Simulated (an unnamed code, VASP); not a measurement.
**Al4Si: VASP beside the unnamed code**

INCAR

```
SYSTEM = Al4Si
PREC     = Accurate       ! precision mode
ENCUT    = 520            ! plane-wave cutoff, eV
EDIFF    = 1E-6           ! SCF threshold, eV
ISMEAR   = -1             ! smearing method
SIGMA    = 0.08           ! smearing width, eV
LREAL    = .False.        ! projectors in reciprocal space
LASPH    = .True.         ! aspherical terms in the spheres
NELM     = 60             ! most SCF steps
ALGO     = Normal         ! electronic algorithm
ISIF     = 2              ! what is computed and relaxed
LWAVE    = .False.        ! write WAVECAR
LCHARG   = .False.        ! write CHGCAR
LDIPOL   = .True.       
IDIPOL   = 3            
DIPOL    = 0.5 0.5 0.500
GGA      = PE             ! functional
NBANDS   = 16             ! bands
```

File KPOINTS:

```
regular mesh
0
Gamma
  16 16 1
  0 0 0
```

Contents of POSCAR:

```
Al4Si
1.0
    2.8574853682      0.0000000000      0.0000000000
   -1.4287426841      2.4746549198      0.0000000000
    0.0000000000      0.0000000000     25.3325000000
Al Si
4 1
Direct
    0.8333333333      0.1666666667      0.3137545030
    0.1666666667      0.8333333333      0.4073592054
    0.8333333333      0.1666666667      0.5926407961
    0.1666666667      0.8333333333      0.6862454957
    0.5000000000      0.5000000000      0.4999999998
```

Input for the unnamed code:

```yaml
crystal:
  lattice:
    - [2.8574853682, 0.0, 0.0]
    - [-1.4287426841, 2.4746549198, 0.0]
    - [0.0, 0.0, 25.3325]
  atoms:
    - { symbol: Al, position: [0.8333333333, 0.1666666667, 0.313754503] }
    - { symbol: Al, position: [0.1666666667, 0.8333333333, 0.4073592054] }
    - { symbol: Si, position: [0.5, 0.5, 0.4999999998] }
    - { symbol: Al, position: [0.8333333333, 0.1666666667, 0.5926407961] }
    - { symbol: Al, position: [0.1666666667, 0.8333333333, 0.6862454957] }
kpoints:
  mp_grid: { grid: [16, 16, 1] }
scf:
  occupations: { method: fermi_dirac, width: 0.08 }
hamiltonian:
  xc: pbe
  pseudopotentials: { kind: all_electron, lapw: { basis_error: 0.001 } }
output:
  forces: true
  stress: true
  eigenvalues: true
efield:
  axis: 3
  amplitude: 0
  dipole_correction: true
```

Alike in both runs: task single point; functional PBE; k mesh 16 × 16 × 1; occupations fermi-dirac, width 0.08 eV; no spin polarisation.

```csv
,VASP,unnamed code
version,VASP 6.6.1,unnamed code
potentials or method,"VASP PAW PBE potentials, release 64 (Al, Si), cutoff 520 eV","all-electron LAPW, scalar-relativistic"
```

```tsv
	VASP	unnamed code	unnamed code less VASP
rms of the force components (eV/Å)	0.122	0.122	-0.0004
```

The unnamed code ran all-electron here, and VASP with PAW potentials.

Cost of the runs:

- unnamed code: 10 s of wall time on 2 threads of an Intel Xeon Platinum 8488C (Sapphire Rapids), started by `dft run input.yaml --threads 2 --pin off --max-ram 4096MiB --backend cpu --events-out ev --progress --plain --runs-dir out`.

Each time is that of a single run on a shared host, so it is rough. A time includes anything else that the run computed. The unnamed code was a development build. These times show the scale of the cost.
